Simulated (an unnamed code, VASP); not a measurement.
## One calculation of TiO, two programs

The input POSCAR:

```
TiO
1.0
    3.0309987015      0.0000000000      0.0000000000
   -1.5154993507      2.6249218743      0.0000000000
    0.0000000000      0.0000000000      3.2377000000
Ti O
1 1
Direct
    0.6666666667      0.3333333333      0.0000000000
    0.0428584184      0.0857168368      0.5000000000
```

File INCAR.step1:

```
PREC = Accurate
ENCUT = 660
ISMEAR = 0
SIGMA = 0.03
LREAL = F
LASPH = T
NELM = 120
NBANDS = 16
GGA = PE
ALGO = Normal
EDIFF = 1E-5
LWAVE = T
LCHARG = F
GGA_COMPAT = F
```

Contents of INCAR.step2:

```
PREC = Accurate
ENCUT = 660
EDIFF = 1E-6
ISMEAR = 0
SIGMA = 0.03
LREAL = F
LASPH = T
NELM = 120
ALGO = Normal
ISIF = 2
LWAVE = F
LCHARG = F
METAGGA = R2SCAN
LMIXTAU = T
NBANDS = 16
ISTART = 1
GGA_COMPAT = F
```

KPOINTS

```
regular mesh
0
Gamma
  12 12 10
```

Input for the unnamed code:

```yaml
crystal:
  lattice:
    - [3.0309987015, 0.0, 0.0]
    - [-1.5154993507, 2.6249218743, 0.0]
    - [0.0, 0.0, 3.2377]
  atoms:
    - { symbol: Ti, position: [0.6666666667, 0.3333333333, 0.0] }
    - { symbol: O, position: [0.0428584184, 0.0857168368, 0.5] }
basis:
  ecutwfc: 500
kpoints:
  mp_grid: { grid: [12, 12, 10] }
hamiltonian:
  xc: r2scan
scf:
  occupations: { method: gaussian, width: 0.03 }
output:
  forces: true
  stress: true
  eigenvalues: true
```

Alike in both runs: task single point; functional r2SCAN; k mesh 12 × 12 × 10; occupations gaussian, width 0.03 eV; no spin polarisation.

```csv
,VASP,unnamed code
version,VASP 6.6.1,unnamed code
potentials or method,"VASP PAW PBE potentials, release 64 (Ti_sv, O), cutoff 660 eV","scalar-relativistic, plane waves, PAW"
valence electrons in the cell,18,18
```

```csv
,VASP,unnamed code,unnamed code less VASP
gap on the k mesh at the Fermi level (eV),0.16,0.16,-0.003
least direct gap on the mesh (eV),0.60,0.60,-0.003
rms of the force components (eV/Å),0.254,0.249,-0.0052
```

VASP's potentials were made for PBE, not for r2SCAN. Atom by atom the forces differ by 0.005 eV/Å (rms over components).

Cost of the runs:

|  | unnamed code | VASP |
| --- | --- | --- |
| wall time | 28 s | not given |
| run on | 1 thread | 1 core |
| processor | AMD EPYC (Zen 3) | Intel Xeon 8259CL |
| launch command | `dft run input.yaml --threads 1 --pin off --max-ram 2560MiB --backend cpu --events-out ev --progress --plain --runs-dir out` | `mpirun -np 1 vasp_std > vasp.out` |

Each time is that of a single run on a host shared with other jobs, which can slow it. A run may also have computed things that aren't shown. The unnamed code was a development build.
